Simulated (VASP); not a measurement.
Fe:

```
Fe
1.0
    -1.43571    1.43571    1.43571
     1.43571   -1.43571    1.43571
     1.43571    1.43571   -1.43571
Fe
1
Direct
  0.00000 0.00000 0.00000
```

Base run:

```yaml
Program: VASP 6.6.1
Functional: r2SCAN
Potentials_or_basis: VASP PAW PBE potentials, release 64 (Fe)
Cutoff: 660 eV
k_mesh: 12 × 12 × 12
Occupations: fermi-dirac, width 0.05 eV
Spin: collinear spin, ferromagnetic start
Starting_moments: "[1.82] μB"
Fixed_moment: 1.82 μB
```

Its results: pressure -18.1 GPa; site moments Fe +1.89 μB.

Task: The run is repeated on the same cell with these changes: fixed moment from 1.82 μB to 4.85 μB; moments at the start from [1.82] to [4.85]. What comes out?

Result: Pressure 109.1 GPa; site moments Fe +4.59 μB.

Caveats: the PAW data sets were made with another functional, which shifts forces and pressure a little; the total moment is fixed, so each spin has its own Fermi level and the state may be an excited one; the cell stands under tension (at least some runs); the cell stands under pressure (at least some runs).

Timing: of two timed runs behind this (r2SCAN single point), the shorter needed 89 s of wall time and the longer 2.1 min, on one MPI rank of Intel Xeon 8481C. Launch command: `mpirun -np 1 vasp_std > vasp.out`. The hosts were shared with other jobs.
